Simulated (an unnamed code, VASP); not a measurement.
# Tl in VASP and in the unnamed code

POSCAR

```
Tl
1.0
    3.3516430444      0.0000000000      0.0000000000
   -1.6758215222      2.9026080209      0.0000000000
    0.0000000000      0.0000000000     10.8268734939
Tl
4
Direct
    1.0000000000      0.0000000000      0.0000000000
    1.0000000000      0.0000000000      0.5000000000
    0.3333333333      0.6666666667      0.2500000000
    0.6666666667      0.3333333333      0.7500000000
```

The input INCAR.step1:

```
SYSTEM = Tl
PREC = Accurate
ENCUT = 520
ISMEAR = -1
SIGMA = 0.1
LREAL = .False.
LASPH = .True.
NELM = 60
NBANDS = 34
GGA = PE
ALGO = Normal
EDIFF = 1E-4
LWAVE = .True.
LCHARG = .False.
```

The input INCAR.step2:

```
SYSTEM = Tl
PREC = Accurate
ENCUT = 520
EDIFF = 1E-7
ISMEAR = -1
SIGMA = 0.1
LREAL = .False.
LASPH = .True.
NELM = 60
ALGO = Normal
ISIF = 2
LWAVE = .False.
LCHARG = .False.
METAGGA = R2SCAN
LMIXTAU = .True.
NBANDS = 34
ISTART = 1
```

File KPOINTS:

```
Automatic mesh
0
Gamma
  12 12 4
  0 0 0
```

Input for the unnamed code:

```yaml
crystal:
  lattice:
    - [3.3516430444, 0.0, 0.0]
    - [-1.6758215222, 2.9026080209, 0.0]
    - [0.0, 0.0, 10.8268734939]
  atoms:
    - { symbol: Tl, position: [1.0, 0.0, 0.0] }
    - { symbol: Tl, position: [1.0, 0.0, 0.5] }
    - { symbol: Tl, position: [0.3333333333, 0.6666666667, 0.25] }
    - { symbol: Tl, position: [0.6666666667, 0.3333333333, 0.75] }
hamiltonian:
  xc: r2scan
  pseudopotentials:
    kind: paw
    paw:
      Tl: "pseudopotentials/Tl.paw"
basis:
  ecutwfc: 500
  fft_grid_basis: typed
kpoints:
  mp_grid: { grid: [12, 12, 4], shift: [0, 0, 0] }
magnetization:
  spin_polarized: false
scf:
  occupations: { method: fermi_dirac, width: 0.1 }
  lower_state_search: "off"
output:
  stress: true
```

Alike in both runs: task single point; functional r2SCAN; k mesh 12 × 12 × 4; occupations fermi-dirac, width 0.1 eV; no spin polarisation.

```csv
,VASP,unnamed code
version,VASP 6.6.1,unnamed code
potentials or method,"VASP PAW PBE potentials, release 64 (Tl_d)","plane waves (500 eV) with PAW, scalar-relativistic"
plane-wave cutoff (eV),520,500
valence electrons in the cell,52,52
```

|  | VASP | unnamed code | unnamed code less VASP |
| --- | --- | --- | --- |
| pressure (GPa) | 5.8 | 5.8 | 0.00 |
| traceless stress, the component that is largest in VASP (GPa) | 0.16 | 0.16 | 0.000 |

VASP's potentials were made for PBE, not for r2SCAN. The functional is the same, so the differences come from potentials, cutoffs and numerics.

Spin-orbit coupling is off throughout.

Run times:

- unnamed code: 28 s of wall time on 1 thread of an Intel Xeon Platinum 8259CL (Skylake/Cascade Lake), started by `dft run input.yaml --threads 1 --pin off --max-ram 3584MiB --backend cpu --events-out ev --progress --plain --runs-dir out`.

Each time is that of a single run on a host shared with other jobs, which can slow it. A run may also have computed things that aren't shown. The unnamed code was a development build. These times show the scale of the cost.
